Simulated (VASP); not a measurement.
# BaInGaH (P1) in VASP: density of states with PBE

Aim: the density of states of BaInGaH with PBE.

Program: VASP 6.6.1. These are calculated values, not measurements. Logs are shortened: lines on timing, memory, paths and dates and some standing lists are left out, and cuts for length are marked.

## Step 1: The cell of the first run

The typed cell holds 4 atoms: a = 4.569 Å, b = 4.441 Å, c = 5.445 Å, α = 89.18°, β = 91.35°, γ = 120.22°.

## Step 2: Density of states, PBE

POSCAR reads:

```
BaInGaH
1.0
    4.5681070000      0.0289890000     -0.0540980000
   -2.2589480000      3.8231850000      0.0319520000
   -0.0639280000      0.0066910000      5.4444080000
Ga H In Ba
1 1 1 1
Direct
    0.6441820000      0.3083200000      0.5454600000
    0.6989720000      0.3937120000      0.9323550000
    0.2825500000      0.6781920000      0.4615510000
    0.0272400000      0.0214860000      0.9989650000
```

INCAR.step1 reads:

```
SYSTEM = BaInGaH
ALGO = Normal
EDIFF = 1E-7
ENCUT = 520
GGA = PE
ISIF = 2
ISMEAR = -1
LASPH = .True.
LCHARG = .True.
LREAL = .False.
LWAVE = .False.
NBANDS = 26
NELM = 100
PREC = Accurate
SIGMA = 0.1
```

KPOINTS.step1 reads:

```
Automatic mesh
0
Gamma
  5 5 4
  0 0.5 0.5
```

INCAR.step2 reads:

```
SYSTEM = BaInGaH
ALGO = Normal
EDIFF = 1E-7
ENCUT = 520
GGA = PE
ICHARG = 11
ISIF = 2
ISMEAR = -5
LASPH = .True.
LCHARG = .False.
LORBIT = 11
LREAL = .False.
LWAVE = .False.
NBANDS = 26
NEDOS = 2001
NELM = 100
PREC = Accurate
SIGMA = 0.1
```

KPOINTS.step2 reads:

```
k-points
0
Gamma
  8 8 6
  0 0 0
```

Potentials or basis: VASP PAW PBE potentials, release 64 (Ga_d, H, In_d, Ba_sv).

Started as:

```
> cat potpaw_PBE.64/Ga_d/POTCAR potpaw_PBE.64/H/POTCAR potpaw_PBE.64/In_d/POTCAR potpaw_PBE.64/Ba_sv/POTCAR > POTCAR
> cp INCAR.step1 INCAR
> cp KPOINTS.step1 KPOINTS
> mpirun -np 1 vasp_std > vasp.out
> cp INCAR.step2 INCAR
> cp KPOINTS.step2 KPOINTS
> mpirun -np 1 vasp_std > vasp.out
```

OUTCAR:

```text
SYSTEM = BaInGaH
   EDIFF = 1E-7
   ENCUT = 520
   GGA = PE
   ICHARG = 11
   ISIF = 2
   ISMEAR = -5
   LASPH = .True.
   LORBIT = 11
   LREAL = .False.
   NELM = 100
   PREC = Accurate

 ion  position               nearest neighbor table
   1  0.644  0.308  0.545-   3 2.47   3 2.58   3 2.88   4 3.51   4 3.57   4 3.69   4 3.81
   2  0.699  0.394  0.932-   4 2.44   4 2.69   4 2.75
   3  0.283  0.678  0.462-   1 2.47   1 2.58   1 2.88   4 3.40   4 3.59   4 3.78   4 3.86   4 3.91
                             4 4.11
   4  0.027  0.021  0.999-   2 2.44   2 2.69   2 2.75   3 3.40   1 3.51   1 3.57   3 3.59   1 3.69
                             3 3.78   1 3.81   3 3.86   3 3.91   3 4.11

  LATTYP: Found a triclinic cell.
 ALAT       =     7.0237330906
 B/A-ratio  =     0.7751985088
 C/A-ratio  =     1.0927991425
 COS(alpha) =     0.0024295250
 COS(beta)  =     0.5524689160
 COS(gamma) =     0.7688596084

  Lattice vectors:

 A1 = (  -2.2452310000,  -3.8588650000,  -5.4222620000)
 A2 = (   0.0639280000,  -0.0066910000,  -5.4444080000)
 A3 = (  -0.0502110000,  -7.6753590000,  -0.0098060000)

Analysis of symmetry for initial positions (statically):
=====================================================================
 Subroutine PRICEL returns:
 Original cell was already a primitive cell.

 Routine SETGRP: Setting up the symmetry group for a
 triclinic supercell.

 Subroutine GETGRP returns: Found  1 space group operations
 (whereof  1 operations were pure point group operations)
 out of a pool of  2 trial point group operations.

The static configuration has the point symmetry C_1 .

Analysis of symmetry for dynamics (positions and initial velocities):
=====================================================================
 Subroutine PRICEL returns:
 Original cell was already a primitive cell.

 Routine SETGRP: Setting up the symmetry group for a
 triclinic supercell.

 Subroutine GETGRP returns: Found  1 space group operations
 (whereof  1 operations were pure point group operations)
 out of a pool of  2 trial point group operations.

The dynamic configuration has the point symmetry C_1 .

 Subroutine INISYM returns: Found  1 space group operations
 (whereof  1 operations are pure point group operations),
 and found     1 'primitive' translations

----------------------------------------------------------------------------------------

                                     Primitive cell

  volume of cell :      95.4281

  direct lattice vectors                    reciprocal lattice vectors
     4.568107000  0.028989000 -0.054098000     0.218119792  0.128857090  0.002402792
    -2.258948000  3.823185000  0.031952000    -0.001657686  0.260585409 -0.000339715
    -0.063928000  0.006691000  5.444408000     0.002177061 -0.000248937  0.183700568

  length of vectors
     4.568519292  4.440789405  5.444787418     0.253349890  0.260590903  0.183713636

  position of ions in fractional coordinates (direct lattice)
     0.644182000  0.308320000  0.545460000
     0.698972000  0.393712000  0.932355000
     0.282550000  0.678192000  0.461551000
     0.027240000  0.021486000  0.998965000

  ion indices of the primitive-cell ions
   primitive index   ion index
                 1           1
                 2           2
                 3           3
                 4           4

----------------------------------------------------------------------------------------

 KPOINTS: k-points

Automatic generation of k-mesh.
 Grid dimensions read from file:
 generate k-points for:    8    8    6

 Generating k-lattice:

  Cartesian coordinates                     Fractional coordinates (reciprocal lattice)
     0.027264974  0.016107136  0.000300349     0.125000000  0.000000000  0.000000000
    -0.000207211  0.032573176 -0.000042464     0.000000000  0.125000000  0.000000000
     0.000362844 -0.000041489  0.030616761     0.000000000  0.000000000  0.166666667

  Length of vectors
     0.031668736  0.032573863  0.030618939

  Shift w.r.t. Gamma in fractional coordinates (k-lattice)
     0.000000000  0.000000000  0.000000000

 TETIRR: Found   1152 inequivalent tetrahedra from     2304

 Subroutine IBZKPT returns following result:
 ===========================================

 Found    196 irreducible k-points:

 Following reciprocal coordinates:
            Coordinates               Weight
  0.000000  0.000000  0.000000      1.000000
  0.125000  0.000000  0.000000      2.000000
  0.250000  0.000000  0.000000      2.000000
  0.375000  0.000000  0.000000      2.000000
  0.500000  0.000000  0.000000      1.000000
 -0.000000  0.125000 -0.000000      2.000000
[... 16 lines left out ...]
  0.125000  0.375000  0.000000      2.000000
  0.250000  0.375000  0.000000      2.000000
 [... further k-points ...]
   k-points           NKPTS =    196   k-points in BZ     NKDIM =    196   number of bands    NBANDS=     26
   number of dos      NEDOS =   2001   number of ions     NIONS =      4
   total plane-waves  NPLWV =  51840
   dimension x,y,z NGX =    36 NGY =   36 NGZ =   40
   dimension x,y,z NGXF=    72 NGYF=   72 NGZF=   80
   ions per type =               1   1   1   1
   NGX,Y,Z   is equivalent  to a cutoff of  13.10, 13.48, 12.21 a.u.
   NGXF,Y,Z  is equivalent  to a cutoff of  26.20, 26.95, 24.43 a.u.
 SYSTEM =  BaInGaH
   PREC   = accura    normal or accurate (medium, high low for compatibility)
   ISTART =      0    job   : 0-new  1-cont  2-samecut
   ICHARG =     11    charge: 1-file 2-atom 10-const
   ISPIN  =      1    spin polarized calculation?
   LNONCOLLINEAR =      F non collinear calculations
   LSORBIT =      F    spin-orbit coupling
   LASPH  =      T    aspherical Exc in radial PAW
   ENCUT  =  520.0 eV  38.22 Ry    6.18 a.u.   8.49  8.26 10.12*2*pi/ulx,y,z
   NELM   =    100;   NELMIN=  2; NELMDL=  0     # of ELM steps
   EDIFF  = 0.1E-06   stopping-criterion for ELM
   LREAL  =      F    real-space projection
   EDIFFG = 0.1E-05   stopping-criterion for IOM
   NSW    =      0    number of steps for IOM
   IBRION =     -1    ionic relax: 0-MD 1-quasi-New 2-CG
   NFREE  =      0    steps in history (QN), initial steepest desc. (CG)
   ISIF   =      2    stress and relaxation
   ISYM   =      2    0-nonsym 1-usesym 2-fastsym
   POTIM  = 0.5000    time-step for ionic-motion
   TEBEG  =    0.0;   TEEND  =   0.0 temperature during run
   PSTRESS=    0.0 pullay stress
   NELECT =      37.0000    total number of electrons
   NUPDOWN=      -1.0000    fix difference up-down
   EMIN   =  10.00;   EMAX   =-10.00  energy-range for DOS
   EFERMI =   0.00;   METHOD = LEGACY
   ISMEAR =    -5;   SIGMA  =   0.10  broadening in eV -4-tet -1-fermi 0-gaus
   EFERMI_NEDOS =   21; number of points for ismear=-14 and -15
   IALGO  =     38    algorithm
   IMIX   =      4    mixing-type and parameters
     AMIX     =   0.40;   BMIX     =  1.00
     AMIX_MAG =   1.60;   BMIX_MAG =  1.00
  volume/ion in A,a.u.               =      23.86       161.00
  Fermi-wavevector in a.u.,A,eV,Ry     =   1.193759  2.255877 19.389120  1.425060
  Thomas-Fermi vector in A             =   2.329765
   LORBIT       =     11    0 simple, 1 ext, 2 COOP (PROOUT), +10 PAW based schemes
   GGA     = PE    functional components
   LHFCALC =     F    Hartree Fock is set to
   AEXX    =    0.0000 exact exchange contribution
   IVDW    =     0    specifies the selected vdW correction
   LEPSILON=     F    determine dielectric tensor
   LRPA    =     F    only Hartree local field effects (RPA)
 non-spin polarized calculation
 Fermi weights with tetrahedron method with Bloechl corrections
  energy-cutoff  :      520.00
  volume of cell :       95.43
 maximum number of plane-waves:      2597
 NGX is ok and might be reduce to    36

 number of electron      36.9999998 magnetization

 Free energy of the ion-electron system (eV)
  ---------------------------------------------------
  ext. energy  EPLUGINS =         0.00000000
  ---------------------------------------------------
  free energy    TOTEN  =       -11.48784038 eV

  energy without entropy =      -11.48784038  energy(sigma->0) =      -11.48784038

 E-fermi :   3.8253     XC(G=0):  -9.3847

 val. band max:        4.2254041356   @ k =  -0.0000   0.0000   0.5000
 cond. band min:       3.8253011544   @ k =  -0.1250  -0.2500   0.3333
 fundamental gap:     -0.4001029812
 Fermi energy:         3.8253488642

 k-point     1 :       0.0000    0.0000    0.0000
  band No.  band energies     occupation
      1     -23.6922      2.00000
      2     -10.9031      2.00000
      3     -10.7935      2.00000
      4     -10.7762      2.00000
      5     -10.7312      2.00000
      6     -10.7247      2.00000
[... 18 lines left out ...]
     25       8.1592      0.00000
     26       8.2542      0.00000

 k-point     2 :       0.1250    0.0000    0.0000
  band No.  band energies     occupation
      1     -23.6881      2.00000
      2     -10.9199      2.00000
      3     -10.8196      2.00000
      4     -10.7904      2.00000
      5     -10.7238      2.00000
      6     -10.7175      2.00000
[... 18 lines left out ...]
     25       8.1012      0.00000
     26       8.9886      0.00000

 k-point     3 :       0.2500    0.0000    0.0000
  band No.  band energies     occupation
      1     -23.6782      2.00000
      2     -10.9578      2.00000
      3     -10.8811      2.00000
      4     -10.7885      2.00000
      5     -10.7253      2.00000
      6     -10.7111      2.00000
[... 572 lines left out ...]
 k-point    23 :       0.1250    0.3750    0.0000
  band No.  band energies     occupation
      1     -23.6592      2.00000
      2     -11.0125      2.00000
      3     -10.9369      2.00000
      4     -10.7890      2.00000
      5     -10.7276      2.00000
      6     -10.7039      2.00000
[... 18 lines left out ...]
     25       9.5366      0.00000
     26      11.2382      0.00000

 k-point    24 :       0.2500    0.3750    0.0000
  band No.  band energies     occupation
      1     -23.6572      2.00000
      2     -11.0043      2.00000
      3     -10.9223      2.00000
      4     -10.7827      2.00000
      5     -10.7400      2.00000
      6     -10.7036      2.00000
[... 18 lines left out ...]
     25      10.1879      0.00000
     26      11.2307      0.00000

 [... further k-points ...]
[... 5 lines left out ...]
  --------------------------------------------------------------------------------------
  -------------------------------------------------------------------------------------
  Total        0.9385729      4.8045590     -0.6079627      1.0087540      0.2285468      0.0262787
  in kB       15.7580388     80.6654712    -10.2073051     16.9363335      3.8371539      0.4412031
  external PRESSURE =      28.7387349 kB  Pullay stress =       0.0000000 kB

 VOLUME and BASIS-vectors are now :
 -----------------------------------------------------------------------------
  energy-cutoff  :      520.00
  volume of cell :       95.43
      direct lattice vectors                 reciprocal lattice vectors
     4.568107000  0.028989000 -0.054098000     0.218119792  0.128857090  0.002402792
    -2.258948000  3.823185000  0.031952000    -0.001657686  0.260585409 -0.000339715
    -0.063928000  0.006691000  5.444408000     0.002177061 -0.000248937  0.183700568

 POSITION                                       TOTAL-FORCE (eV/Angst)
 -----------------------------------------------------------------------------------
      2.21134      1.20109      2.94471        -0.502484      1.167065      0.609956
      2.24400      1.53173      5.05089        -0.047897     -0.511182     -0.432121
     -0.27079      2.60413      2.51926         0.988343     -1.021455     -0.011472
      0.01204      0.08962      5.43799        -0.437962      0.365571     -0.166363
 -----------------------------------------------------------------------------------
    total drift:                                0.000321      0.002976      0.007119

  FREE ENERGIE OF THE ION-ELECTRON SYSTEM (eV)
  ---------------------------------------------------
  free  energy   TOTEN  =       -11.4878403754 eV

  energy  without entropy=      -11.4878403754  energy(sigma->0) =      -11.48784038

 total charge

# of ion       s       p       d       tot
------------------------------------------
    1        0.965   0.719   9.945  11.629
    2        0.503   0.005   0.000   0.507
    3        0.933   0.802   9.825  11.560
    4        2.015   5.590   0.355   7.961
--------------------------------------------------
tot          4.417   7.116  20.125  31.658
```

Run time: 5.2 min. Hardware: 1 thread of Intel Xeon Platinum 8259CL at 2.50GHz (Skylake/Cascade Lake), shared host; peak memory 0.64 GiB.

What came out:

* Valence electrons inside the program's atomic spheres: Ga 11.63; H 0.51; In 11.56; Ba 7.96

Levels at points of the mesh, in eV from the Fermi level:
```tsv
k point	band 15	band 16	band 17	band 18	band 19	band 20	band 21	band 22	band 23	band 24
(0.00, 0.00, 0.00)	-8.29	-3.26	-0.72	0.20	0.91	1.49	3.48	3.91	3.96	4.16
(0.50, 0.00, 0.00)	-6.24	-5.35	-2.40	-0.20	-0.01	1.27	2.29	3.40	3.64	5.26
(0.00, 0.50, 0.00)	-6.15	-5.19	-2.46	-0.44	-0.11	1.34	2.05	3.18	3.47	5.47
(0.50, 0.50, 0.00)	-6.52	-4.63	-2.48	-0.72	-0.30	1.27	2.53	3.34	3.90	5.29
(0.00, 0.00, 0.50)	-7.58	-4.59	0.40	0.68	1.66	1.72	2.16	2.38	2.72	3.22
(0.50, 0.00, 0.50)	-6.48	-4.68	-3.16	-0.61	-0.37	2.66	3.22	4.12	4.62	5.57
(0.00, 0.50, 0.50)	-6.25	-4.88	-3.09	-0.87	-0.10	2.34	3.07	3.98	4.94	5.56
(0.50, 0.50, 0.50)	-6.77	-4.08	-3.08	-0.90	-0.14	2.12	3.11	4.00	4.92	5.57
```

Caveat: spin-orbit coupling is left out, which moves the levels of the heavy elements; tetrahedron occupations give inexact forces and stress in metals.
